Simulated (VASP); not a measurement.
A run of VASP 6.6.1:

File INCAR:

```
  PREC = Accurate
  ENCUT = 500
  EDIFF = 1E-6
  ISMEAR = 0
  SIGMA = 0.15
  LREAL = False
  LASPH = True
  NELM = 120
  ALGO = Normal
  ISIF = 2
  LWAVE = False
  LCHARG = False
  GGA = PE
  NBANDS = 15
  GGA_COMPAT = False
```

Contents of KPOINTS:

```
regular mesh
0
Gamma
  4 3 4
```

Contents of POSCAR:

```
KBr
1.0
    4.8616202802      0.0000000000      0.0000000000
    0.0000000000      4.5362348279      0.0000000000
    0.0000000000      0.0000000000      4.5737833481
K Br
1 1
Direct
    0.0000000000      0.0000000000      0.1251943286
    0.0000000000      0.5000000000      0.6248056714
```

Potentials or basis: VASP PAW PBE potentials, release 64 (K_sv, Br).

Command:

```bash
$ cat potpaw_PBE.64/K_sv/POTCAR potpaw_PBE.64/Br/POTCAR > POTCAR
$ mpirun -np 1 vasp_std > vasp.out
```

Hardware: 1 thread of Intel(R) Xeon(R) 6975P-C (Granite Rapids), with other jobs on the host.

Estimate the wall time of this run.

Run time: 24 s on 1 thread of Intel(R) Xeon(R) 6975P-C (Granite Rapids), on a shared host, peak memory 0.21 GiB. Counts: scf iterations 13, k points 18.
